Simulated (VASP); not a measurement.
Ti, 1 atom in the cell. Symmetry: I4/mmm, No. 139, tetragonal system. The conventional cell has a = 3.331 Å, b = 3.331 Å, c = 3.184 Å, α = 90.00°, β = 90.00°, γ = 90.00°. Within 3.7 Å of Ti (site symmetry 4/mmm) lie 14 Ti at 2.84 to 3.33 Å.  This cell differs from its parent crystal: strain +0.015 along x and y, -0.030 along z.

| Quantity | Value |
| --- | --- |
| Program | VASP 6.6.1 |
| Task | single point |
| Functional | r2SCAN |
| Potentials or basis | VASP PAW PBE potentials, release 64 (Ti_sv) |
| Cutoff | 520 eV |
| k mesh | 20 × 20 × 20 |
| Occupations | gaussian, width 0.15 eV |
| Spin | no spin polarisation |
| Dipole correction | no |
| Further INCAR settings | ALGO = Normal; EDIFF = 1e-07; NBANDS = 12 |

Potentials or basis: VASP PAW PBE potentials, release 64 (Ti_sv).

Command:

```sh
$ cat potpaw_PBE.64/Ti_sv/POTCAR > POTCAR
$ cp INCAR.step1 INCAR
$ mpirun -np 1 vasp_std > vasp.out
$ cp INCAR.step2 INCAR
$ mpirun -np 1 vasp_std > vasp.out
```

Hardware: 1 thread of AMD EPYC 7R43 64-Core Processor (Zen 3) (shared host).

Question: How long does it take, and how much memory?

Answer: It took 14 min on 1 thread of AMD EPYC 7R43 64-Core Processor (Zen 3), with other jobs on the host, peak memory 0.21 GiB. Counts: k points 641.
